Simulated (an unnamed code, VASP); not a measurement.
# Two plane-wave programs on CdF2

```
Cd F
1.0
     0.00000    2.57093    3.09588
     2.40941    0.00000    3.09588
     2.40941    2.57093    0.00000
Cd F
1 2
Cartesian
  0.0000 0.0000 0.0000
  1.2047 1.2855 1.5479
  3.6141 3.8564 4.6438
```

Change from the starting cell: strain +e along x and -e along y -0.0300, strain +e along z and -e/2 along x and y +0.1500.

Alike in both runs: task single point; functional PBEsol; k mesh 8 × 8 × 8; occupations gaussian, width 0.05 eV; no spin polarisation.

|  | VASP | unnamed code |
| --- | --- | --- |
| version | VASP 6.6.1 | unnamed code |
| potentials or method | VASP PAW PBE potentials, release 64 (Cd, F) | scalar-relativistic, plane waves, PAW |
| plane-wave cutoff (eV) | 520 | 520 |
| valence electrons in the cell | 26 | 34 |

|  | VASP | unnamed code | unnamed code less VASP |
| --- | --- | --- | --- |
| gap on the k mesh at the Fermi level (eV) | 1.80 | 1.84 | +0.034 |
| least direct gap on the mesh (eV) | 2.27 | 2.31 | +0.041 |
| pressure (GPa) | 2.0 | 1.2 | -0.77 |
| traceless stress, the component that is largest in VASP (GPa) | -17.53 | -17.80 | -0.271 |

VASP's potentials were made for PBE, not for PBEsol. VASP's potentials hold 26 valence electrons a cell and the unnamed code's 34, so a difference there can come from the potentials and not from the codes.

Time and hardware:

|  | VASP | unnamed code |
| --- | --- | --- |
| wall time | not given | 4.4 s |
| run on | 1 core | 1 thread |
| processor | virtual AMD Turin | Arm Neoverse V1 |
| launch command | `mpirun -np 1 vasp_std > vasp.out` | `dft run input.yaml --threads 1 --pin off --max-ram 2048MiB --backend cpu --events-out ev --progress --plain --runs-dir out` |

Each time is that of a single run on a shared host, so it is rough. A run may also have computed things that aren't shown. The unnamed code was a development build. These times show the scale of the cost.
